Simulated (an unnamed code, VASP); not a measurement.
Zr: VASP beside the unnamed code

Contents of INCAR:

```
SYSTEM = Zr
  PREC = Accurate
  ENCUT = 520
  EDIFF = 1E-6
  ISMEAR = 0
  SIGMA = 0.15
  LREAL = .FALSE.
  LASPH = .TRUE.
  NELM = 60
  ALGO = Fast
  ISIF = 2
  LWAVE = .FALSE.
  LCHARG = .FALSE.
  GGA = PE
  NBANDS = 19
```

KPOINTS

```
Automatic mesh
0
G
  18 18 10
  0 0 0
```

File POSCAR:

```
Zr
1.0
    3.2966381870      0.0000000000      0.0000000000
   -1.6483190935      2.7430127144      0.0000000000
    0.0000000000      0.0000000000      5.1470000000
Zr
2
Direct
    0.3333333333      0.6666666667      0.2500000000
    0.6666666667      0.3333333333      0.7500000000
```

Input for the unnamed code:

```yaml
crystal:
  lattice:
    - [3.296638187, 0.0, 0.0]
    - [-1.6483190935, 2.7430127144, 0.0]
    - [0.0, 0.0, 5.147]
  atoms:
    - { symbol: Zr, position: [0.3333333333, 0.6666666667, 0.25] }
    - { symbol: Zr, position: [0.6666666667, 0.3333333333, 0.75] }
basis:
  ecutwfc: 420
kpoints:
  mp_grid: { grid: [18, 18, 10] }
hamiltonian:
  xc: pbe
scf:
  occupations: { method: gaussian, width: 0.15 }
output:
  forces: true
  stress: true
  eigenvalues: true
```

Change from the starting cell: strain +0.0200 x Voigt [1, -1, 0, 0, 0, 0], atoms carried along.

Alike in both runs: task single point; functional PBE; k mesh 18 × 18 × 10; occupations gaussian, width 0.15 eV; no spin polarisation.

|  | VASP | unnamed code |
| --- | --- | --- |
| version | VASP 6.6.1 | unnamed code |
| potentials or method | VASP PAW PBE potentials, release 64 (Zr_sv) | scalar-relativistic, plane waves, PAW |
| plane-wave cutoff (eV) | 520 | 420 |
| valence electrons in the cell | 24 | 24 |

|  | VASP | unnamed code | unnamed code less VASP |
| --- | --- | --- | --- |
| gap on the k mesh at the Fermi level (eV) | none | none | - |
| pressure (GPa) | 0.5 | 0.5 | -0.01 |
| traceless stress, the component that is largest in VASP (GPa) | -1.92 | -1.92 | +0.002 |
| rms of the force components (eV/Å) | 0.047 | 0.047 | +0.0002 |

Atom by atom the forces differ by 0.000 eV/Å (rms over components). A gap of «none» marks a metal or a gap that the smearing closes.

Run times:

|  | VASP | unnamed code |
| --- | --- | --- |
| wall time | not given | 19 s |
| run on | 1 core | 1 thread |
| processor | Intel Xeon 6975P-C (Granite Rapids) | Arm Neoverse V1 |
| launch command | `mpirun -np 1 vasp_std > vasp.out` | `dft run input.yaml --threads 1 --pin off --max-ram 2560MiB --backend cpu --events-out ev --progress --plain --runs-dir out` |

Each time is that of a single run on a shared host, so it is rough. A time includes anything else that the run computed. The unnamed code was a development build.
